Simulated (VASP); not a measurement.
# LiF (F-43m) in VASP: G0W0 quasiparticle levels with r2SCAN

Aim: the G0W0 quasiparticle levels of LiF with r2SCAN.

Program: VASP 6.6.1. These are calculated values, not measurements. Logs are shortened: lines on timing, memory, paths and dates and some standing lists are left out, and cuts for length are marked.

### Step 1. The cell of the first run

Symmetry: F-43m, No. 216, cubic system. The conventional cell has a = 4.289 Å, b = 4.289 Å, c = 4.289 Å, α = 90.00°, β = 90.00°, γ = 90.00°. Within 2.5 Å of Li (site symmetry -43m) lie 4 F at 1.86 Å. Within 2.5 Å of F (site symmetry -43m) lie 4 Li at 1.86 Å.

### Step 2. G0W0 quasiparticle levels, r2SCAN

POSCAR reads:

```
LiF
1.0
    0.0000000000      2.1446105472      2.1446105472
    2.1446105472      0.0000000000      2.1446105472
    2.1446105472      2.1446105472      0.0000000000
Li F
1 1
Direct
    0.0000000000      0.0000000000      0.0000000000
    0.2500000000      0.2500000000      0.2500000000
```

INCAR.step1 reads:

```
SYSTEM = LiF
ALGO = Normal
EDIFF = 1E-8
ENCUT = 500
ISMEAR = 0
LASPH = .TRUE.
LCHARG = .FALSE.
LMIXTAU = .TRUE.
LREAL = .FALSE.
LWAVE = .TRUE.
METAGGA = R2SCAN
NELM = 60
PREC = Accurate
SIGMA = 0.01
```

INCAR.step2 reads:

```
SYSTEM = LiF
ALGO = Exact
EDIFF = 1E-8
ENCUT = 500
ISMEAR = 0
ISTART = 1
LASPH = .TRUE.
LCHARG = .FALSE.
LMIXTAU = .TRUE.
LOPTICS = .TRUE.
LREAL = .FALSE.
LWAVE = .TRUE.
METAGGA = R2SCAN
NBANDS = 78
NELM = 1
PREC = Accurate
SIGMA = 0.01
```

INCAR.step3 reads:

```
SYSTEM = LiF
ALGO = EVGW0
EDIFF = 1E-8
ENCUT = 500
ENCUTGW = 140.0
ISMEAR = 0
ISTART = 1
LASPH = .TRUE.
LCHARG = .FALSE.
LMIXTAU = .TRUE.
LREAL = .FALSE.
LWAVE = .FALSE.
METAGGA = R2SCAN
NBANDS = 78
NBANDSGW = 12
NELMGW = 1
NOMEGA = 96
OMEGAMAX = 20
PREC = Accurate
PRECFOCK = Fast
SIGMA = 0.01
```

KPOINTS reads:

```
k-points
0
G
  6 6 6
  0 0 0
```

Potentials or basis: VASP PAW PBE potentials, release 64 (Li_GW, F_GW).

On the command line:

```bash
$ cat potpaw_PBE.64/Li_GW/POTCAR potpaw_PBE.64/F_GW/POTCAR > POTCAR
$ cp INCAR.step1 INCAR
$ mpirun -np 1 vasp_std > vasp.out
$ cp INCAR.step2 INCAR
$ mpirun -np 1 vasp_std > vasp.out
$ cp INCAR.step3 INCAR
$ mpirun -np 1 vasp_std > vasp.out
```

OUTCAR:

```text
SYSTEM = LiF
   EDIFF = 1E-8
   ENCUT = 500
   ENCUTGW = 140.0
   ISMEAR = 0
   ISTART = 1
   LASPH = .TRUE.
   LREAL = .FALSE.
   METAGGA = R2SCAN
   NELMGW = 1
   PREC = Accurate
   PRECFOCK = Fast

 ion  position               nearest neighbor table
   1  0.000  0.000  0.000-   2 1.86   2 1.86   2 1.86   2 1.86
   2  0.250  0.250  0.250-   1 1.86   1 1.86   1 1.86   1 1.86

  LATTYP: Found a face centered cubic cell.
 ALAT       =     4.2892210944

  Lattice vectors:

 A1 = (   0.0000000000,   2.1446105472,   2.1446105472)
 A2 = (   2.1446105472,   0.0000000000,   2.1446105472)
 A3 = (   2.1446105472,   2.1446105472,   0.0000000000)

Analysis of symmetry for initial positions (statically):
=====================================================================
 Subroutine PRICEL returns:
 Original cell was already a primitive cell.

 Routine SETGRP: Setting up the symmetry group for a
 face centered cubic supercell.

 Subroutine GETGRP returns: Found 24 space group operations
 (whereof 24 operations were pure point group operations)
 out of a pool of 48 trial point group operations.

The static configuration has the point symmetry T_d .

Analysis of symmetry for dynamics (positions and initial velocities):
=====================================================================
 Subroutine PRICEL returns:
 Original cell was already a primitive cell.

 Routine SETGRP: Setting up the symmetry group for a
 face centered cubic supercell.

 Subroutine GETGRP returns: Found 24 space group operations
 (whereof 24 operations were pure point group operations)
 out of a pool of 48 trial point group operations.

The dynamic configuration has the point symmetry T_d .

 Subroutine INISYM returns: Found 24 space group operations
 (whereof 24 operations are pure point group operations),
 and found     1 'primitive' translations

----------------------------------------------------------------------------------------

                                     Primitive cell

  volume of cell :      19.7276

  direct lattice vectors                    reciprocal lattice vectors
     0.000000000  2.144610547  2.144610547    -0.233142563  0.233142563  0.233142563
     2.144610547  0.000000000  2.144610547     0.233142563 -0.233142563  0.233142563
     2.144610547  2.144610547  0.000000000     0.233142563  0.233142563 -0.233142563

  length of vectors
     3.032937322  3.032937322  3.032937322     0.403814765  0.403814765  0.403814765

  position of ions in fractional coordinates (direct lattice)
     0.000000000  0.000000000  0.000000000
     0.250000000  0.250000000  0.250000000

  ion indices of the primitive-cell ions
   primitive index   ion index
                 1           1
                 2           2

----------------------------------------------------------------------------------------

 KPOINTS: k-points

Automatic generation of k-mesh.
 Grid dimensions read from file:
 generate k-points for:    6    6    6

 Generating k-lattice:

  Cartesian coordinates                     Fractional coordinates (reciprocal lattice)
    -0.038857094  0.038857094  0.038857094     0.166666667  0.000000000  0.000000000
     0.038857094 -0.038857094  0.038857094     0.000000000  0.166666667  0.000000000
     0.038857094  0.038857094 -0.038857094     0.000000000  0.000000000  0.166666667

  Length of vectors
     0.067302461  0.067302461  0.067302461

  Shift w.r.t. Gamma in fractional coordinates (k-lattice)
     0.000000000  0.000000000  0.000000000

 Subroutine IBZKPT returns following result:
 ===========================================

 Found     16 irreducible k-points:

 Following reciprocal coordinates:
            Coordinates               Weight
  0.000000  0.000000  0.000000      1.000000
  0.166667  0.000000  0.000000      8.000000
  0.333333  0.000000  0.000000      8.000000
  0.500000  0.000000  0.000000      4.000000
  0.166667  0.166667  0.000000      6.000000
  0.333333  0.166667  0.000000     24.000000
[... 8 lines left out ...]
 -0.333333  0.333333  0.166667     24.000000
 -0.333333  0.500000  0.166667     12.000000
   k-points           NKPTS =     16   k-points in BZ     NKDIM =    216   number of bands    NBANDS=     78
   number of dos      NEDOS =    301   number of ions     NIONS =      2
   total plane-waves  NPLWV =  13824
   dimension x,y,z NGX =    24 NGY =   24 NGZ =   24
   dimension x,y,z NGXF=    48 NGYF=   48 NGZF=   48
   ions per type =               1   1
   NGX,Y,Z   is equivalent  to a cutoff of  13.16, 13.16, 13.16 a.u.
   NGXF,Y,Z  is equivalent  to a cutoff of  26.31, 26.31, 26.31 a.u.
 SYSTEM =  LiF
   PREC   = accura    normal or accurate (medium, high low for compatibility)
   ISTART =      1    job   : 0-new  1-cont  2-samecut
   ICHARG =      0    charge: 1-file 2-atom 10-const
   ISPIN  =      1    spin polarized calculation?
   LNONCOLLINEAR =      F non collinear calculations
   LSORBIT =      F    spin-orbit coupling
   LASPH  =      T    aspherical Exc in radial PAW
   ENCUT  =  500.0 eV  36.75 Ry    6.06 a.u.   5.53  5.53  5.53*2*pi/ulx,y,z
   NELM   =     60;   NELMIN=  2; NELMDL=  0     # of ELM steps
   EDIFF  = 0.1E-07   stopping-criterion for ELM
   LREAL  =      F    real-space projection
   EDIFFG = 0.1E-06   stopping-criterion for IOM
   NSW    =      0    number of steps for IOM
   IBRION =     -1    ionic relax: 0-MD 1-quasi-New 2-CG
   NFREE  =      0    steps in history (QN), initial steepest desc. (CG)
   ISIF   =      0    stress and relaxation
   ISYM   =      3    0-nonsym 1-usesym 2-fastsym
   POTIM  = 0.5000    time-step for ionic-motion
   TEBEG  =    0.0;   TEEND  =   0.0 temperature during run
   PSTRESS=    0.0 pullay stress
   NELECT =       8.0000    total number of electrons
   NUPDOWN=      -1.0000    fix difference up-down
   EMIN   =  10.00;   EMAX   =-10.00  energy-range for DOS
   EFERMI =   0.00;   METHOD = LEGACY
   ISMEAR =     0;   SIGMA  =   0.01  broadening in eV -4-tet -1-fermi 0-gaus
   EFERMI_NEDOS =   21; number of points for ismear=-14 and -15
   IALGO  =     38    algorithm
   IMIX   =      4    mixing-type and parameters
     AMIX     =   0.40;   BMIX     =  1.00
     AMIX_MAG =   1.60;   BMIX_MAG =  1.00
  volume/ion in A,a.u.               =       9.86        66.56
  Fermi-wavevector in a.u.,A,eV,Ry     =   1.211750  2.289876 19.977955  1.468338
  Thomas-Fermi vector in A             =   2.347256
   LORBIT       =      0    0 simple, 1 ext, 2 COOP (PROOUT), +10 PAW based schemes
   METAGGA = R2SCAN    functional components
   LHFCALC =     T    Hartree Fock is set to
   PRECFOCK=fast      Normal, Fast or Accurate (Low or Medium for compatibility)
   ENCUT4O =  -1.0   cutoff for four orbital integrals eV
   NKREDX  =     1    reduce k-point grid by
   NKREDY  =     1    reduce k-point grid by
   NKREDZ  =     1    reduce k-point grid by
   AEXX    =    1.0000 exact exchange contribution
   HFSCREEN=    0.0000 screening length (either q_TF or 0.3 A-1)
   HFSCREENC=   0.0000 screening length for correlation (either q_TF or 0.3 A-1)
   ENCUTFOCK=  -1.0 apply spherical cutoff to Coloumb kernel
   IVDW    =     0    specifies the selected vdW correction
   LEPSILON=     F    determine dielectric tensor
   LRPA    =     F    only Hartree local field effects (RPA)
   LRPAFORCE           =     F    calculate RPA forces
   ENCUTGW             = 140.0    cutoff for response function in eV
   ENCUTGWSOFT         = 112.0    soft cutoff for Coulomb kernel in GW response function in eV
   ENCUTLF             =  -1.0    cutoff for local field effects
   NELMGW              =     1    number of iterations in solving QP/BSE equation
   NELMHF              =     1    number of iterations in the inner HF iteration
   NKREDLFX            =     1    NKREDLFY  =   1   NKREDLFZ  =   1
 non-spin polarized calculation
 Gauss-broadening in eV      SIGMA  =   0.01
  energy-cutoff  :      500.00
  volume of cell :       19.73
 maximum number of plane-waves:       531
 NGX is ok and might be reduce to    24
   NGX = 11   NGY = 11   NGZ = 11
 maximum number of plane-waves:        80
 NGX is ok and might be reduce to    14

 QP shifts <psi_nk| G(iteration)W_0 |psi_nk>: iteration 1
 for sc-GW calculations column KS-energies equals QP-energies in previous step
 and V_xc(KS)=  KS-energies - (<T + V_ion + V_H > + <T+V_H+V_ion>^1  + <V_x>^1)

 k-point   1 :       0.0000    0.0000    0.0000
  band No.  KS-energies  QP-energies   sigma(KS)   V_xc(KS)     V^pw_x(r,r')   Z            occupation Imag(sigma)

      1     -25.4968     -28.3131     -28.6671     -24.6494     -36.9302       0.7010       2.0000       0.7102
      2      -4.9900      -7.3974     -26.2254     -23.3194     -30.4682       0.8284       2.0000       0.0352
      3      -4.9900      -7.3974     -26.2254     -23.3194     -30.4682       0.8284       2.0000       0.0352
      4      -4.9900      -7.3974     -26.2254     -23.3194     -30.4682       0.8284       2.0000       0.0352
      5       3.6619       5.1266      -6.4875      -8.1133      -3.9374       0.9009       0.0000      -0.0319
      6      15.8893      17.7303      -4.9094      -6.9702      -1.9076       0.8934       0.0000      -0.0427
      7      15.8893      17.7303      -4.9094      -6.9702      -1.9076       0.8934       0.0000      -0.0427
      8      15.8893      17.7303      -4.9094      -6.9702      -1.9076       0.8934       0.0000      -0.0427
      9      24.3782      25.4271      -5.2158      -6.4112      -1.5159       0.8774       0.0000      -0.4558
     10      24.3782      25.4271      -5.2158      -6.4112      -1.5159       0.8774       0.0000      -0.4558
     11      24.3782      25.4271      -5.2158      -6.4112      -1.5159       0.8774       0.0000      -0.4558
     12      25.6810      26.8650      -3.9672      -5.1494      -0.6297       1.0016       0.0000      -0.5824

 k-point   2 :       0.1667    0.0000    0.0000
  band No.  KS-energies  QP-energies   sigma(KS)   V_xc(KS)     V^pw_x(r,r')   Z            occupation Imag(sigma)

      1     -25.4436     -28.2214     -28.7509     -24.7388     -37.0082       0.6924       2.0000       0.6911
      2      -5.5423      -8.0867     -25.1464     -22.0629     -29.2585       0.8252       2.0000       0.0370
      3      -5.0541      -7.4771     -26.1384     -23.2103     -30.3763       0.8275       2.0000       0.0357
      4      -5.0541      -7.4771     -26.1384     -23.2103     -30.3763       0.8275       2.0000       0.0357
      5       4.4412       6.0262      -7.1707      -8.9371      -4.6947       0.8974       0.0000      -0.0289
      6      15.0622      16.8488      -5.6434      -7.6646      -2.6317       0.8839       0.0000      -0.0472
      7      15.9859      17.8306      -5.0430      -7.1200      -2.0170       0.8882       0.0000      -0.0460
      8      15.9859      17.8306      -5.0430      -7.1200      -2.0170       0.8882       0.0000      -0.0460
      9      22.4118      23.5992      -4.3195      -5.6485      -0.9281       0.8934       0.0000      -0.3867
     10      22.4290      23.7434      -5.1601      -6.6979      -1.8253       0.8548       0.0000      -0.1993
     11      22.4290      23.7434      -5.1601      -6.6979      -1.8253       0.8548       0.0000      -0.1993
     12      28.8982      30.6017      -5.8703      -7.6624      -2.1033       0.9506       0.0000      -0.6715
[... 196 lines left out ...]
      1     -25.2341     -27.9283     -29.1179     -25.1193     -37.3435       0.6738       2.0000       0.6218
      2      -6.6134      -9.3749     -23.6943     -20.3252     -27.7062       0.8197       2.0000       0.0411
      3      -5.7984      -8.4102     -24.9951     -21.8207     -29.1364       0.8227       2.0000       0.0390
      4      -5.5637      -8.1147     -25.3958     -22.2980     -29.5764       0.8235       2.0000       0.0383
      5       8.0854       9.8424      -7.1226      -9.1008      -4.5989       0.8882       0.0000      -0.0325
      6      10.7967      12.5420      -6.7728      -8.7400      -3.9504       0.8872       0.0000      -0.0376
      7      14.2519      16.1035      -6.5515      -8.6693      -3.4840       0.8743       0.0000      -0.0539
      8      16.2793      18.1915      -7.2343      -9.4683      -4.0514       0.8559       0.0000      -0.0765
      9      19.4664      21.2961      -5.2098      -7.2750      -1.9603       0.8860       0.0000      -0.1097
     10      24.4696      25.9381      -5.6608      -7.3258      -2.1408       0.8820       0.0000      -0.2812
     11      26.8178      28.8448      -6.1896      -8.5627      -2.5798       0.8542       0.0000      -0.3832
     12      30.0237      32.3524      -6.3111      -8.5789      -2.8286       1.0269       0.0000      -0.6081

 k-point  16 :      -0.3333    0.5000    0.1667
  band No.  KS-energies  QP-energies   sigma(KS)   V_xc(KS)     V^pw_x(r,r')   Z            occupation Imag(sigma)

      1     -25.2185     -27.9138     -29.1446     -25.1463     -37.3671       0.6741       2.0000       0.6175
      2      -6.4285      -9.1609     -24.1257     -20.7929     -28.1959       0.8198       2.0000       0.0407
      3      -5.9012      -8.5093     -24.7334     -21.5656     -28.8355       0.8233       2.0000       0.0390
      4      -5.7616      -8.3785     -25.1361     -21.9564     -29.3008       0.8230       2.0000       0.0391
      5       7.4301       9.0103      -5.9088      -7.6706      -3.3183       0.8969       0.0000      -0.0320
      6      11.7564      13.5973      -8.0144     -10.1185      -5.2430       0.8749       0.0000      -0.0415
      7      13.7400      15.6563      -6.3651      -8.5440      -3.2777       0.8795       0.0000      -0.0467
      8      16.4130      18.3840      -7.7124     -10.0313      -4.4807       0.8500       0.0000      -0.0857
      9      18.9322      20.7731      -5.4283      -7.5064      -2.2164       0.8858       0.0000      -0.0869
     10      25.3572      27.6016      -6.5878      -9.0054      -3.0064       0.9284       0.0000      -0.4269
     11      26.7262      28.1562      -5.4421      -7.0990      -1.9082       0.8631       0.0000      -0.3429
     12      29.9028      32.4387      -6.1445      -8.5545      -2.7160       1.0522       0.0000      -0.5566
```

Run time: 3.4 min. Hardware: 1 thread of AMD EPYC 9R45 (Zen 5), shared host; peak memory 0.32 GiB.

Results:

| Quantity | Value |
| --- | --- |
| Quasiparticle gap | 12.52 eV |
| Least direct quasiparticle gap | 12.52 eV |
| Band gap of the starting levels on the mesh | 8.65 eV |
| Least direct gap of the starting levels on the mesh | 8.65 eV |

Caveat: the k points lie up to 0.42 Å⁻¹ apart; bands, screening cutoff and mesh are small and nothing is extrapolated, so the quasiparticle values aren't converged; the structure was generated, so it needn't be the stable form of LiF.
